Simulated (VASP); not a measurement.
**SiGe: single point with PBEsol**

The system is SiGe.

```xyz
4
Lattice="3.5885 0.0000 0.0000 -1.7943 3.1078 0.0000 0.0000 0.0000 6.9589" Properties=species:S:1:pos:R:3 pbc="T T T"
Si    1.7943    1.0359    6.0858
Si    0.0000    2.0718    2.6064
Ge    1.7943    1.0359    3.4826
Ge    0.0000    2.0718    0.0031
```

```json
{
 "Program": "VASP 6.6.1",
 "Task": "single point",
 "Functional": "PBEsol",
 "Potentials or basis": "VASP PAW PBE potentials, release 64 (Si, Ge_d)",
 "Cutoff": "500 eV",
 "k mesh": "12 × 12 × 6",
 "Occupations": "gaussian, width 0.03 eV",
 "Spin": "no spin polarisation"
}
```

The pressure is 12.3 GPa and the largest force is 1.571 eV/Å. The band gap on the k mesh is zero (bands 18 and 19 overlap by 0.48 eV).

Forces in eV/Å, atoms in the order of the input:
```
Si   0.000  0.000 -1.571
Si   0.000  0.000 -1.571
Ge   0.000  0.000  1.571
Ge   0.000  0.000  1.571
```

Stress tensor (GPa, compression positive):
```
22.92  0.00  0.00
 0.00 22.92  0.00
 0.00  0.00 -8.92
```

Levels at points of the mesh, in eV from the Fermi level:
| k point | band 16 | band 17 | band 18 | band 19 | band 20 | band 21 |
| --- | --- | --- | --- | --- | --- | --- |
| (0.00, 0.00, 0.00) | -0.66 | -0.50 | 0.32 | 0.32 | 2.66 | 3.11 |
| (0.50, 0.00, 0.00) | -3.02 | -2.75 | -1.71 | 1.06 | 1.77 | 2.60 |
| (0.00, 0.00, 0.50) | -0.24 | -0.24 | -0.24 | 3.06 | 3.06 | 3.81 |
| (0.50, 0.00, 0.50) | -3.08 | -2.30 | -2.30 | 0.27 | 0.27 | 1.77 |

Run time: 2.7 min on 1 thread of Intel Xeon 8481C (shared host), peak memory 0.26 GiB.

Caveat: the stress differs along the axes, from -9 to 23 GPa; semilocal functionals underestimate gaps, and a narrow one can read as zero; the PAW data sets were made with another functional, which shifts forces and pressure a little.
